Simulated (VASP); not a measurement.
# HgTe (I-4m2) in VASP: single point with BLYP

Aim: the single point of HgTe with BLYP.

All numbers are computed with VASP 6.6.1; they aren't measurements. Logs are shortened: lines on timing, memory, paths and dates and some standing lists are left out, and cuts for length are marked.

### 1 The cell of the first run

Symmetry: I-4m2, No. 119, tetragonal system. Conventional cell: a = 6.091 Å, b = 6.091 Å, c = 3.119 Å, α = 90.00°, β = 90.00°, γ = 90.00°. Within 4.1 Å of Hg (site symmetry -4m2) lie 2 Hg at 3.12 Å and 8 Te at 3.14 to 3.84 Å. Within 4.1 Å of Te (site symmetry -4m2) lie 2 Te at 3.12 Å and 8 Hg at 3.14 to 3.84 Å.

### 2 Single point, BLYP

INCAR

```
SYSTEM = HgTe
  PREC = Accurate
  ENCUT = 500
  EDIFF = 1E-6
  ISMEAR = -1
  SIGMA = 0.05
  LREAL = .FALSE.
  LASPH = .TRUE.
  NELM = 120
  ALGO = Normal
  ISIF = 2
  LWAVE = .FALSE.
  LCHARG = .FALSE.
  GGA = B5
  ALDAX = 1.0
  AGGAX = 1.0
  AGGAC = 1.0
  ALDAC = 0.0
  NBANDS = 16
  GGA_COMPAT = .FALSE.
```

KPOINTS

```
Automatic mesh
0
G
  8 8 8
  0 0 0
```

POSCAR

```
HgTe
1.0
   -3.0456030000      3.0456030000      1.5594100000
    3.0456030000     -3.0456030000      1.5594100000
    3.0456030000      3.0456030000     -1.5594100000
Hg Te
1 1
Direct
    0.2500000000      0.7500000000      0.5000000000
    0.0000000000      0.0000000000      0.0000000000
```

Potentials or basis: VASP PAW PBE potentials, release 64 (Hg, Te).

On the command line:

```
$ cat potpaw_PBE.64/Hg/POTCAR potpaw_PBE.64/Te/POTCAR > POTCAR
$ mpirun -np 1 vasp_std > vasp.out
```

OUTCAR:

```text
SYSTEM = HgTe
   PREC = Accurate
   ENCUT = 500
   EDIFF = 1E-6
   ISMEAR = -1
   LREAL = .FALSE.
   LASPH = .TRUE.
   NELM = 120
   ISIF = 2
   GGA = B5

 ion  position               nearest neighbor table
   1  0.250  0.750  0.500-   2 3.14   2 3.14   2 3.14   2 3.14
   2  0.000  0.000  0.000-   1 3.14   1 3.14   1 3.14   1 3.14

  LATTYP: Found a body centered tetragonal cell.
 ALAT       =     6.0912060000
 C/A-ratio  =     0.5120201156

  Lattice vectors:

 A1 = (  -3.0456030000,   3.0456030000,   1.5594100000)
 A2 = (   3.0456030000,  -3.0456030000,   1.5594100000)
 A3 = (   3.0456030000,   3.0456030000,  -1.5594100000)

Analysis of symmetry for initial positions (statically):
=====================================================================
 Subroutine PRICEL returns:
 Original cell was already a primitive cell.

 Routine SETGRP: Setting up the symmetry group for a
 body centered tetragonal supercell.

 Subroutine GETGRP returns: Found  8 space group operations
 (whereof  8 operations were pure point group operations)
 out of a pool of 16 trial point group operations.

The static configuration has the point symmetry D_2d.

Analysis of symmetry for dynamics (positions and initial velocities):
=====================================================================
 Subroutine PRICEL returns:
 Original cell was already a primitive cell.

 Routine SETGRP: Setting up the symmetry group for a
 body centered tetragonal supercell.

 Subroutine GETGRP returns: Found  8 space group operations
 (whereof  8 operations were pure point group operations)
 out of a pool of 16 trial point group operations.

The dynamic configuration has the point symmetry D_2d.

 Subroutine INISYM returns: Found  8 space group operations
 (whereof  8 operations are pure point group operations),
 and found     1 'primitive' translations

----------------------------------------------------------------------------------------

                                     Primitive cell

  volume of cell :      57.8585

  direct lattice vectors                    reciprocal lattice vectors
    -3.045603000  3.045603000  1.559410000     0.000000000  0.164171102  0.320634086
     3.045603000 -3.045603000  1.559410000     0.164171102  0.000000000  0.320634086
     3.045603000  3.045603000 -1.559410000     0.164171102  0.164171102  0.000000000

  length of vectors
     4.580737366  4.580737366  4.580737366     0.360219888  0.360219888  0.232172999

  position of ions in fractional coordinates (direct lattice)
     0.250000000  0.750000000  0.500000000
     0.000000000  0.000000000  0.000000000

  ion indices of the primitive-cell ions
   primitive index   ion index
                 1           1
                 2           2

----------------------------------------------------------------------------------------

 KPOINTS: Automatic mesh

Automatic generation of k-mesh.
 Grid dimensions read from file:
 generate k-points for:    8    8    8

 Generating k-lattice:

  Cartesian coordinates                     Fractional coordinates (reciprocal lattice)
     0.000000000  0.020521388  0.040079261     0.125000000  0.000000000  0.000000000
     0.020521388  0.000000000  0.040079261     0.000000000  0.125000000  0.000000000
     0.020521388  0.020521388  0.000000000     0.000000000  0.000000000  0.125000000

  Length of vectors
     0.045027486  0.045027486  0.029021625

  Shift w.r.t. Gamma in fractional coordinates (k-lattice)
     0.000000000  0.000000000  0.000000000

 Subroutine IBZKPT returns following result:
 ===========================================

 Found     59 irreducible k-points:

 Following reciprocal coordinates:
            Coordinates               Weight
  0.000000  0.000000  0.000000      1.000000
  0.125000  0.000000  0.000000      8.000000
  0.250000  0.000000  0.000000      8.000000
  0.375000  0.000000  0.000000      8.000000
  0.500000  0.000000  0.000000      4.000000
  0.125000  0.125000  0.000000      8.000000
[... 16 lines left out ...]
  0.250000  0.125000  0.125000     16.000000
  0.375000  0.125000  0.125000      8.000000
 [... further k-points ...]
   k-points           NKPTS =     59   k-points in BZ     NKDIM =     59   number of bands    NBANDS=     16
   number of dos      NEDOS =    301   number of ions     NIONS =      2
   total plane-waves  NPLWV =  46656
   dimension x,y,z NGX =    36 NGY =   36 NGZ =   36
   dimension x,y,z NGXF=    72 NGYF=   72 NGZF=   72
   ions per type =               1   1
   NGX,Y,Z   is equivalent  to a cutoff of  13.07, 13.07, 13.07 a.u.
   NGXF,Y,Z  is equivalent  to a cutoff of  26.13, 26.13, 26.13 a.u.
 SYSTEM =  HgTe
   PREC   = accura    normal or accurate (medium, high low for compatibility)
   ISTART =      0    job   : 0-new  1-cont  2-samecut
   ICHARG =      2    charge: 1-file 2-atom 10-const
   ISPIN  =      1    spin polarized calculation?
   LNONCOLLINEAR =      F non collinear calculations
   LSORBIT =      F    spin-orbit coupling
   LASPH  =      T    aspherical Exc in radial PAW
   ENCUT  =  500.0 eV  36.75 Ry    6.06 a.u.   8.35  8.35  8.35*2*pi/ulx,y,z
   NELM   =    120;   NELMIN=  2; NELMDL= -5     # of ELM steps
   EDIFF  = 0.1E-05   stopping-criterion for ELM
   LREAL  =      F    real-space projection
   EDIFFG = 0.1E-04   stopping-criterion for IOM
   NSW    =      0    number of steps for IOM
   IBRION =     -1    ionic relax: 0-MD 1-quasi-New 2-CG
   NFREE  =      0    steps in history (QN), initial steepest desc. (CG)
   ISIF   =      2    stress and relaxation
   ISYM   =      2    0-nonsym 1-usesym 2-fastsym
   POTIM  = 0.5000    time-step for ionic-motion
   TEBEG  =    0.0;   TEEND  =   0.0 temperature during run
   PSTRESS=    0.0 pullay stress
   NELECT =      18.0000    total number of electrons
   NUPDOWN=      -1.0000    fix difference up-down
   EMIN   =  10.00;   EMAX   =-10.00  energy-range for DOS
   EFERMI =   0.00;   METHOD = LEGACY
   ISMEAR =    -1;   SIGMA  =   0.05  broadening in eV -4-tet -1-fermi 0-gaus
   EFERMI_NEDOS =   21; number of points for ismear=-14 and -15
   IALGO  =     38    algorithm
   IMIX   =      4    mixing-type and parameters
     AMIX     =   0.40;   BMIX     =  1.00
     AMIX_MAG =   1.60;   BMIX_MAG =  1.00
  volume/ion in A,a.u.               =      28.93       195.22
  Fermi-wavevector in a.u.,A,eV,Ry     =   1.109286  2.096246 16.742166  1.230515
  Thomas-Fermi vector in A             =   2.245823
   LORBIT       =      0    0 simple, 1 ext, 2 COOP (PROOUT), +10 PAW based schemes
   GGA     = B5    functional components
   LHFCALC =     F    Hartree Fock is set to
   AEXX    =    0.0000 exact exchange contribution
   IVDW    =     0    specifies the selected vdW correction
   LEPSILON=     F    determine dielectric tensor
   LRPA    =     F    only Hartree local field effects (RPA)
 non-spin polarized calculation
  energy-cutoff  :      500.00
  volume of cell :       57.86
 maximum number of plane-waves:      1501
 NGX is ok and might be reduce to    36

 number of electron      18.0000002 magnetization

 Free energy of the ion-electron system (eV)
  ---------------------------------------------------
  ext. energy  EPLUGINS =         0.00000000
  ---------------------------------------------------
  free energy    TOTEN  =        -2.14887444 eV

  energy without entropy =       -2.14384708  energy(sigma->0) =       -2.14636076

 E-fermi :   4.9211     XC(G=0):  -9.2170

 val. band max:        4.9074758323   @ k =   0.2500   0.0000   0.0000
 cond. band min:       4.9307283935   @ k =  -0.2500   0.5000   0.1250
 fundamental gap:      0.0232525612
 Fermi energy:         4.9211217219

 k-point     1 :       0.0000    0.0000    0.0000
  band No.  band energies     occupation
      1      -7.5727      2.00000
      2      -2.5578      2.00000
      3      -1.8417      2.00000
      4      -1.7761      2.00000
      5      -1.3505      2.00000
      6      -1.3505      2.00000
[... 8 lines left out ...]
     15      15.1040      0.00000
     16      16.4120      0.00000

 k-point     2 :       0.1250    0.0000    0.0000
  band No.  band energies     occupation
      1      -7.3291      2.00000
      2      -2.3276      2.00000
      3      -1.8117      2.00000
      4      -1.7943      2.00000
      5      -1.4732      2.00000
      6      -1.4687      2.00000
[... 8 lines left out ...]
     15      15.1712      0.00000
     16      15.1791      0.00000

 k-point     3 :       0.2500    0.0000    0.0000
  band No.  band energies     occupation
      1      -6.6428      2.00000
      2      -1.8605      2.00000
      3      -1.8098      2.00000
      4      -1.7497      2.00000
      5      -1.6942      2.00000
      6      -1.6699      2.00000
[... 8 lines left out ...]
     15      13.7695      0.00000
     16      14.6633      0.00000

 k-point     4 :       0.3750    0.0000    0.0000
  band No.  band energies     occupation
      1      -5.7122      2.00000
      2      -2.0315      2.00000
      3      -1.9430      2.00000
      4      -1.7885      2.00000
      5      -1.6105      2.00000
      6      -1.3171      2.00000
[... 8 lines left out ...]
     15      13.0808      0.00000
     16      16.0712      0.00000

 k-point     5 :       0.5000    0.0000    0.0000
  band No.  band energies     occupation
      1      -5.1731      2.00000
      2      -2.1280      2.00000
      3      -1.9985      2.00000
      4      -1.7378      2.00000
      5      -1.5734      2.00000
      6      -1.3233      2.00000
[... 8 lines left out ...]
     15      14.9998      0.00000
     16      15.3484      0.00000

 k-point     6 :       0.1250    0.1250    0.0000
  band No.  band energies     occupation
      1      -6.6942      2.00000
      2      -1.8382      2.00000
      3      -1.7894      2.00000
      4      -1.7432      2.00000
      5      -1.7218      2.00000
      6      -1.6813      2.00000
[... 8 lines left out ...]
     15      13.6866      0.00000
     16      13.8069      0.00000

 k-point     7 :       0.2500    0.1250    0.0000
  band No.  band energies     occupation
      1      -5.7764      2.00000
      2      -2.0363      2.00000
      3      -1.9750      2.00000
      4      -1.7782      2.00000
      5      -1.6294      2.00000
      6      -1.2575      2.00000
[... 8 lines left out ...]
     15      13.2942      0.00000
     16      14.7310      0.00000

 k-point     8 :       0.3750    0.1250    0.0000
  band No.  band energies     occupation
      1      -5.1727      2.00000
      2      -2.1484      2.00000
      3      -2.0205      2.00000
      4      -1.7246      2.00000
      5      -1.5791      2.00000
      6      -1.2598      2.00000
[... 8 lines left out ...]
     15      14.4364      0.00000
     16      15.3683      0.00000

 k-point     9 :       0.5000    0.1250   -0.0000
  band No.  band energies     occupation
      1      -5.6164      2.00000
      2      -2.0459      2.00000
      3      -1.9200      2.00000
      4      -1.7502      2.00000
      5      -1.5929      2.00000
      6      -1.3914      2.00000
[... 8 lines left out ...]
     15      14.1099      0.00000
     16      15.6781      0.00000
[... 172 lines left out ...]
 k-point    19 :       0.5000    0.3750    0.0000
  band No.  band energies     occupation
      1      -6.8972      2.00000
      2      -2.3482      2.00000
      3      -2.0405      2.00000
      4      -1.9589      2.00000
      5      -1.4509      2.00000
      6      -1.3940      2.00000
[... 8 lines left out ...]
     15      15.8896      0.00000
     16      16.5990      0.00000

 k-point    20 :      -0.3750    0.3750    0.0000
  band No.  band energies     occupation
      1      -7.1639      2.00000
      2      -2.5895      2.00000
      3      -2.0442      2.00000
      4      -1.9977      2.00000
      5      -1.3432      2.00000
      6      -1.3053      2.00000
[... 8 lines left out ...]
     15      15.5578      0.00000
     16      17.5700      0.00000

 k-point    21 :       0.5000    0.5000    0.0000
  band No.  band energies     occupation
      1      -7.0797      2.00000
      2      -2.6051      2.00000
      3      -2.1131      2.00000
      4      -2.0834      2.00000
      5      -1.3267      2.00000
      6      -1.2988      2.00000
[... 8 lines left out ...]
     15      15.5854      0.00000
     16      16.0175      0.00000

 k-point    22 :       0.1250    0.1250    0.1250
  band No.  band energies     occupation
      1      -6.5481      2.00000
      2      -1.9054      2.00000
      3      -1.8261      2.00000
      4      -1.7478      2.00000
      5      -1.7142      2.00000
      6      -1.6244      2.00000
[... 8 lines left out ...]
     15      13.6100      0.00000
     16      14.3171      0.00000

 k-point    23 :       0.2500    0.1250    0.1250
  band No.  band energies     occupation
      1      -5.6509      2.00000
      2      -2.0438      2.00000
      3      -1.9184      2.00000
      4      -1.7842      2.00000
      5      -1.6178      2.00000
      6      -1.3657      2.00000
[... 8 lines left out ...]
     15      13.2718      0.00000
     16      14.7761      0.00000

 k-point    24 :       0.3750    0.1250    0.1250
  band No.  band energies     occupation
      1      -5.1382      2.00000
      2      -2.1578      2.00000
      3      -1.9468      2.00000
      4      -1.7295      2.00000
      5      -1.5904      2.00000
      6      -1.3304      2.00000
[... 8 lines left out ...]
     15      13.7807      0.00000
     16      14.5668      0.00000

 [... further k-points ...]
[... 5 lines left out ...]
  --------------------------------------------------------------------------------------
  -------------------------------------------------------------------------------------
  Total        1.3962294      1.3962294      1.9018494      0.0000000      0.0000000      0.0000000
  in kB       38.6634372     38.6634372     52.6647244      0.0000000      0.0000000      0.0000000
  external PRESSURE =      43.3305329 kB  Pullay stress =       0.0000000 kB

 VOLUME and BASIS-vectors are now :
 -----------------------------------------------------------------------------
  energy-cutoff  :      500.00
  volume of cell :       57.86
      direct lattice vectors                 reciprocal lattice vectors
    -3.045603000  3.045603000  1.559410000     0.000000000  0.164171102  0.320634086
     3.045603000 -3.045603000  1.559410000     0.164171102  0.000000000  0.320634086
     3.045603000  3.045603000 -1.559410000     0.164171102  0.164171102  0.000000000

 POSITION                                       TOTAL-FORCE (eV/Angst)
 -----------------------------------------------------------------------------------
      3.04560      0.00000      0.77970        -0.000000      0.000000      0.000000
      0.00000      0.00000      0.00000         0.000000     -0.000000     -0.000000
 -----------------------------------------------------------------------------------
    total drift:                                0.000000     -0.000000      0.000000

  FREE ENERGIE OF THE ION-ELECTRON SYSTEM (eV)
  ---------------------------------------------------
  free  energy   TOTEN  =        -2.1488744442 eV

  energy  without entropy=       -2.1438470819  energy(sigma->0) =       -2.14636076
```

Wall time 67 s (1 thread of Intel Xeon 8481C, shared host); peak memory 0.23 GiB.

Results:

| Quantity | Value |
| --- | --- |
| Free energy | -2.1489 eV |
| Pressure | 4.3 GPa |
| Band gap on the k mesh | zero (bands 9 and 10 overlap by 2.86 eV) |

Levels at points of the mesh, in eV from the Fermi level:
| k point | band 5 | band 6 | band 7 | band 8 | band 9 | band 10 | band 11 | band 12 | band 13 | band 14 |
| --- | --- | --- | --- | --- | --- | --- | --- | --- | --- | --- |
| (0.00, 0.00, 0.00) | -6.27 | -6.27 | -3.52 | -2.44 | -2.44 | 3.33 | 4.94 | 6.87 | 6.87 | 9.16 |
| (0.50, 0.00, 0.00) | -6.49 | -6.24 | -4.54 | -2.00 | -1.12 | -0.11 | 3.14 | 4.00 | 5.92 | 8.24 |
| (0.50, 0.50, 0.00) | -6.25 | -6.22 | -6.12 | -0.94 | 1.39 | 2.15 | 2.80 | 3.44 | 8.90 | 10.46 |
| (0.50, 0.50, 0.50) | -6.24 | -6.22 | -4.44 | -4.24 | -4.24 | 3.03 | 7.42 | 8.02 | 8.02 | 11.85 |

Caveat: the cell stands under pressure; the PAW data sets were made with another functional, which shifts forces and pressure a little; spin-orbit coupling is left out, which moves the levels of the heavy elements.

The gap in the log of VASP goes by the Fermi energy; the results here count the filled bands.